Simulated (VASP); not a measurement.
Input of a VASP 6.6.1 run:

File INCAR:

```
PREC = Accurate
ENCUT = 520
EDIFF = 1E-6
ISMEAR = 1
SIGMA = 0.1
LREAL = F
LASPH = T
NELM = 120
ALGO = Normal
ISIF = 2
LWAVE = F
LCHARG = F
LDIPOL = T
IDIPOL = 3
DIPOL = 0.5 0.5 0.468
GGA = PE
IVDW = 12
NBANDS = 51
GGA_COMPAT = F
NELMDL = -8
```

KPOINTS

```
Automatic mesh
0
Gamma
  15 15 1
```

POSCAR

```
Al4W4C3
1.0
    1.4602435473      2.5292160153      0.0000000000
   -2.9204870946      0.0000000000      0.0000000000
    0.0000000000      0.0000000000     29.5828597695
W C Al
4 3 4
Direct
    0.0000000000      0.0000000000      0.2028201481
    0.0000000000      0.0000000000      0.2974407543
    0.0000000000      0.0000000000      0.3936958892
    0.0000000000      0.0000000000      0.4893199822
    0.6666666667      0.3333333333      0.2487559455
    0.6666666667      0.3333333333      0.3458256877
    0.6666666667      0.3333333333      0.4427020801
    0.6666666667      0.3333333333      0.5647851605
    0.3333333333      0.6666666667      0.6436497698
    0.0000000000      0.0000000000      0.7202749414
    0.6666666667      0.3333333333      0.7986062861
```

Potentials or basis: VASP PAW PBE potentials, release 64 (W_sv, C, Al).

The run is started by

```bash
$ cat potpaw_PBE.64/W_sv/POTCAR potpaw_PBE.64/C/POTCAR potpaw_PBE.64/Al/POTCAR > POTCAR
$ mpirun -np 1 vasp_std > vasp.out
```

**Question.** Predict the dispersion energy per atom.

**Answer.** -0.376 eV.

**Question.** Predict the largest force.

**Answer.** 0.115 eV/Å.

Forces in eV/Å, atoms in the order of the input:
```
W    0.000  0.000  0.115
W    0.000  0.000  0.082
W    0.000  0.000 -0.004
W    0.000  0.000  0.004
C    0.000  0.000  0.035
C    0.000  0.000 -0.004
C    0.000  0.000 -0.023
Al   0.000  0.000 -0.026
Al   0.000  0.000 -0.041
Al   0.000  0.000 -0.048
Al   0.000  0.000 -0.089
```

The PBE+D3(BJ) single point behind this (11 atoms in its input) took 19 min of wall time on one MPI rank of Intel Xeon Platinum 8259CL (Skylake/Cascade Lake). The host was shared with other jobs.
